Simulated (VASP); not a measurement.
Crystal: SiC5.

```xyz
6
Lattice="4.7384 0.0000 0.0000 -2.3692 4.1036 0.0000 0.0000 0.0000 4.0765" Properties=species:S:1:pos:R:3 pbc="T T T"
Si    0.0000    0.0000    0.0000
C    -1.5795    2.7357    0.0000
C     3.1590    0.0000    0.0000
C     0.7897    1.3679    0.0000
C     0.0000    2.7357    0.0000
C     2.3692    1.3679    0.0000
```

- Program: VASP 6.6.1
- Task: relaxation of cell and atoms
- Functional: PBE
- Potentials or basis: VASP PAW PBE potentials, release 64 (Si, C_h)
- Cutoff: 1300 eV
- k mesh: 6 × 6 × 4
- Occupations: gaussian, width 0.1 eV
- Spin: no spin polarisation

At the start: pressure 2.9 GPa; volume 13.21 Å³/atom.

Question: How do energy, volume and symmetry change on relaxing?

Answer: Over 10 steps the energy falls by 619.3 meV/atom and the volume is 12.74 Å³/atom (-3.5 %); space group P-62m (No. 189, to 0.1 Å) before and after.

Step by step:
| step | energy change (eV) | largest force (eV/Å) | pressure (GPa) | volume (Å³) |
| --- | --- | --- | --- | --- |
| 1 | 0.0000 | 12.2567 | 2.86 | 79.27 |
| 2 | 1.2801 | 5.4678 | -3.45 | 82.00 |
| 3 | -3.4812 | 0.1373 | -12.05 | 80.27 |
| 4 | -3.4844 | 0.0530 | -11.98 | 80.24 |
| 5 | -2.9473 | 1.6996 | 26.76 | 70.59 |
| 6 | -3.7086 | 0.4065 | -0.85 | 76.70 |
| 7 | -3.7089 | 0.4261 | -0.44 | 76.59 |
| 8 | -3.7089 | 0.4386 | -0.18 | 76.52 |
| 9 | -3.7136 | 0.2631 | 0.60 | 76.42 |
| 10 | -3.7160 | 0.0011 | 0.30 | 76.45 |

Final structure:
```
Si C
1.0
     4.64750    0.00000    0.00000
    -2.32375    4.02486    0.00000
     0.00000    0.00000    4.08718
Si C
1 5
Cartesian
  0.0000 0.0000 0.0000
  -1.4410 2.4958 0.0000
  2.8819 0.0000 0.0000
  0.8828 1.5291 4.0872
  0.0000 2.6832 0.0000
  2.3238 1.3416 0.0000
```

Caveat: the k points lie up to 0.38 Å⁻¹ apart in the final cell.

The PBE cell relaxation behind this (6 atoms in its input) took 6.1 min of wall time on one MPI rank of Intel Xeon 6975P-C (Granite Rapids). Launch command: `mpirun -np 1 vasp_std > vasp.out`. The host was shared with other jobs.
